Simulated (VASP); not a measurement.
A run of VASP 6.6.1 is set up as follows.

File INCAR:

```
SYSTEM = VMo3S8
ALGO     = Normal         ! electronic algorithm
EDIFF    = 1E-7           ! SCF threshold, eV
ENCUT    = 520            ! plane-wave cutoff, eV
GGA      = PE             ! functional
ISIF     = 2              ! what is computed and relaxed
ISMEAR   = 0              ! smearing method
ISPIN    = 2              ! spin polarisation
LASPH    = .True.         ! aspherical terms in the spheres
LCHARG   = .False.        ! write CHGCAR
LMAXMIX  = 4              ! l up to which the mixer works
LORBIT   = 11             ! projections on sites
LREAL    = .False.        ! projectors in reciprocal space
LWAVE    = .False.        ! write WAVECAR
MAGMOM   = -2 1 1 1 0 0 0 0 0 0 0 0 ! initial moments
NBANDS   = 68             ! bands
NELM     = 150            ! most SCF steps
PREC     = Accurate       ! precision mode
SIGMA    = 0.1            ! smearing width, eV
```

File KPOINTS:

```
k-points
0
Gamma
  6 6 1
  0 0 0
```

Contents of POSCAR:

```
VMo3S8
1.0
    3.2006140848      0.0000000000      0.0000000000
   -1.6003070424      2.7718131052      0.0000000000
    0.0000000000      0.0000000000     27.0544120331
V Mo S
1 3 8
Direct
    0.0000000000      0.0000000000      0.0000000000
    0.0000000000      0.0000000000      0.2449513274
    0.0000000000      0.0000000000      0.5000000000
    0.0000000000      0.0000000000      0.7550486726
    0.6666666667      0.3333333333      0.1867825505
    0.6666666667      0.3333333333      0.4417818220
    0.6666666667      0.3333333333      0.6968278145
    0.6666666667      0.3333333333      0.9459209480
    0.3333333333      0.6666666667      0.0540790520
    0.3333333333      0.6666666667      0.3031721855
    0.3333333333      0.6666666667      0.5582181780
    0.3333333333      0.6666666667      0.8132174495
```

Potentials or basis: VASP PAW PBE potentials, release 64 (V_sv, Mo_sv, S).

The run is started by

```bash
$ cat potpaw_PBE.64/V_sv/POTCAR potpaw_PBE.64/Mo_sv/POTCAR potpaw_PBE.64/S/POTCAR > POTCAR
$ mpirun -np 1 vasp_std > vasp.out
```

Q: Predict the net moment.

A: -0.62 μB per cell.

Q: What does it give for the largest force?

A: 0.017 eV/Å.

Q: Predict the site moments.

A: V -0.62; Mo -0.00; S -0.00, +0.03 (each value once) μB.

Stress tensor (GPa, compression positive):
```
-0.08  0.00  0.00
 0.00 -0.08  0.00
 0.00  0.00  0.19
```

Caveat: the k points lie up to 0.38 Å⁻¹ apart; this functional lacks dispersion, which binds layers or chains, so the pressure and a relaxed spacing across them are unreliable.

Cost: the PBE single point behind this (12 atoms in its input) took 15 min of wall time on one MPI rank of Intel Xeon (Emerald Rapids). The host was shared with other jobs.
